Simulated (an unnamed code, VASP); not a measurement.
## One calculation of KCl, two programs

```
CELL_PARAMETERS angstrom
0.00000 -3.07814 -3.41307
-3.07814 0.00000 -3.41307
3.07814 3.07814 -6.82614
ATOMIC_POSITIONS crystal
K 0.90597 0.12122 0.00000
K 0.59403 0.37878 0.50000
Cl 0.75000 0.75000 0.75000
Cl 0.25000 0.25000 0.25000
```

Change from the starting cell: mode 4 frozen in at -0.497 Å, strain +e along z and -e/2 along x and y +0.0700.

Alike in both runs: task single point; functional PBE; k mesh 6 × 6 × 6; occupations gaussian, width 0.05 eV; no spin polarisation.

```csv
,VASP,unnamed code
version,VASP 6.6.1,unnamed code
potentials or method,"VASP PAW PBE potentials, release 64 (K_sv, Cl)","scalar-relativistic, plane waves, PAW"
plane-wave cutoff (eV),520,420
valence electrons in the cell,32,32
```

VASP gave:

```
gap on the k mesh at the Fermi level (eV)                     : 4.98
least direct gap on the mesh (eV)                             : 4.98
pressure (GPa)                                                : 2.7
traceless stress, the component that is largest in VASP (GPa) : -3.71
rms of the force components (eV/Å)                            : 0.442
```

Q: Which values does the unnamed code return?

A: gap on the k mesh at the Fermi level (eV): 4.99; least direct gap on the mesh (eV): 4.99; pressure (GPa): 2.6; traceless stress, the component that is largest in VASP (GPa): -3.64; rms of the force components (eV/Å): 0.435.

Atom by atom the forces differ by 0.007 eV/Å (rms over components). With one functional, cell and mesh, what is left measures potentials, basis and numerics.

Time and hardware:

- unnamed code: 28 s of wall time on 1 thread of an Arm Neoverse N1, started by `dft run input.yaml --threads 1 --pin off --max-ram 2048MiB --backend cpu --events-out ev --progress --plain --runs-dir out`.

Each run was timed once on a shared host, so it is rough. A run may also have computed things that aren't shown. The unnamed code was a development build. These times show the scale of the cost.
